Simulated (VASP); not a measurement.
## Zr17N8O15 (an interface model): single point with PBEsol

The system is Zr17N8O15 (an interface model).

```
O Zr N
1.0
     0.00000    6.20254    0.00000
    -5.37156   -3.10127    0.00000
     0.00000    0.00000   24.90468
O Zr N
15 17 8
Direct
  0.66975 0.34222 0.25104
  0.32445 0.66087 0.25104
  0.00580 0.99691 0.25104
  0.34374 0.00459 0.31210
  0.99418 0.32292 0.31210
  0.66208 0.67249 0.31210
  0.66667 0.00000 0.37113
  0.33333 0.33333 0.36805
  0.00000 0.66667 0.36535
  0.31724 0.65755 0.42713
  0.00911 0.99302 0.42713
  0.67365 0.34943 0.42713
  0.65388 0.68592 0.48827
  0.36537 0.01278 0.48827
  0.98075 0.30130 0.48827
  0.33333 0.33333 0.28275
  0.00000 0.66667 0.28054
  0.66667 0.00000 0.28434
  0.33219 0.99758 0.39779
  0.99872 0.33447 0.39779
  0.66908 0.66795 0.39779
  0.29950 0.63077 0.51544
  0.03590 0.00207 0.51544
  0.66460 0.36716 0.51544
  0.49658 0.16300 0.63346
  0.50366 0.66691 0.63346
  0.99976 0.17009 0.63346
  0.00000 0.66667 0.63284
  0.83282 0.33242 0.73855
  0.83294 0.83385 0.73855
  0.33333 0.33333 0.73958
  0.33425 0.83373 0.73855
  0.33333 0.33333 0.56868
  0.33347 0.82595 0.58469
  0.82581 0.33319 0.58469
  0.84072 0.84085 0.58469
  0.66770 0.49960 0.68642
  0.66667 0.00000 0.68581
  0.16707 0.50143 0.68642
  0.16524 0.99897 0.68642
```

```json
{
  "Program": "VASP 6.6.1",
  "Task": "single point",
  "Functional": "PBEsol",
  "Potentials or basis": "VASP PAW PBE potentials, release 64 (O, Zr_sv, N)",
  "Cutoff": "520 eV",
  "k mesh": "4 × 4 × 1",
  "Occupations": "methfessel-paxton, width 0.1 eV",
  "Spin": "no spin polarisation",
  "Dipole correction": "yes",
  "Further INCAR settings": "LREAL = Auto; ALGO = Normal; EDIFF = 1e-06; NBANDS = 193; NELMDL = -8"
}
```

```yaml
Largest_force: 0.062 eV/Å
Band_gap_on_the_k_mesh: zero (bands 167 and 168 overlap by 0.68 eV)
```

Forces in eV/Å, atoms in the order of the input:
```
O   -0.003  0.011 -0.025
O   -0.009 -0.008 -0.025
O    0.011 -0.003 -0.025
O    0.009  0.020 -0.028
O    0.013 -0.018 -0.028
O   -0.022 -0.002 -0.028
O    0.000  0.000 -0.026
O    0.000  0.000 -0.002
O    0.000  0.000 -0.008
O   -0.031  0.017 -0.021
O    0.001 -0.036 -0.021
O    0.031  0.019 -0.021
O   -0.049 -0.003 -0.038
O    0.021  0.044 -0.038
O    0.027 -0.041 -0.038
Zr   0.000  0.000 -0.031
Zr   0.000  0.000 -0.014
Zr   0.000  0.000  0.007
Zr  -0.003  0.014  0.036
Zr   0.013 -0.004  0.036
Zr  -0.010 -0.009  0.036
Zr   0.013  0.013  0.044
Zr  -0.017  0.005  0.044
Zr   0.005 -0.017  0.044
Zr   0.016 -0.041  0.035
Zr   0.027  0.034  0.035
Zr  -0.043  0.006  0.035
Zr   0.000  0.000 -0.015
Zr   0.013  0.008  0.026
Zr   0.000 -0.016  0.026
Zr   0.000  0.000  0.036
Zr  -0.014  0.008  0.026
N    0.000  0.000  0.007
N   -0.025 -0.044 -0.016
N   -0.025  0.044 -0.016
N    0.050  0.000 -0.016
N    0.003 -0.005 -0.010
N    0.000  0.000  0.037
N    0.002  0.005 -0.010
N   -0.006 -0.001 -0.010
```

Levels at points of the mesh, in eV from the Fermi level:
```
           k point  band 162  band 163  band 164  band 165  band 166  band 167  band 168  band 169  band 170  band 171
(0.00, 0.00, 0.00)     -1.73     -1.73     -1.07     -0.63     -0.23      0.37      0.37      0.43      0.62      0.62
(0.50, 0.00, 0.00)     -1.08     -0.72     -0.69     -0.67     -0.64     -0.34     -0.32      0.08      0.57      0.92
```

It took 110 min on 1 thread of Intel Xeon 8259CL (shared host), peak memory 1.1 GiB.

Caveat: the PAW data sets were made with another functional, which shifts forces and pressure a little.
